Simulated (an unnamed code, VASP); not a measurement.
Ti3Al in VASP and in the unnamed code

```
Ti Al
1.0
     2.92754    0.00000    0.00000
    -1.46377    2.53533    0.00000
     0.00000    0.00000    9.22636
Ti Al
3 1
Direct
  0.66667 0.33333 0.00000
  0.33333 0.66667 0.75059
  0.33333 0.66667 0.24941
  0.66667 0.33333 0.50000
```

Alike in both runs: task relaxation of cell and atoms; functional LDA; k mesh 18 × 18 × 6; occupations gaussian, width 0.1 eV; no spin polarisation.

|  | VASP | unnamed code |
| --- | --- | --- |
| version | VASP 6.6.1 | unnamed code |
| potentials or method | VASP PAW LDA potentials, release 64 (Ti_sv, Al) | scalar-relativistic, plane waves, PAW |
| plane-wave cutoff (eV) | 600 | 420 |
| valence electrons in the cell | 39 | 39 |

|  | VASP | unnamed code | unnamed code less VASP |
| --- | --- | --- | --- |
| gap on the k mesh at the Fermi level, each at its own relaxed structure (eV) | none | none | - |
| relaxed volume (Å³/atom) | 16.03 | 16.04 | +0.010 |
| relaxed length of the cell vector where the two differ most in proportion (Å) | 2.860 | 2.861 | +0.0009 |

The unnamed code warns that its potentials were made for another functional, while VASP's fit it. LDA's correlation is that of Perdew and Zunger in VASP and of Perdew and Wang (1992) in the unnamed code. A gap of «none» marks a metal or a gap that the smearing closes.

Time and hardware:

- unnamed code: 65 s of wall time on 2 threads of an Intel Xeon Platinum 8259CL (Skylake/Cascade Lake), started by `dft run input.yaml --threads 2 --pin off --max-ram 5120MiB --backend cpu --events-out ev --progress --plain --runs-dir out`.

Each time is that of a single run on a host shared with other jobs, which can slow it. The unnamed code's time covers its whole relaxation, of 6 steps. The unnamed code was a development build.
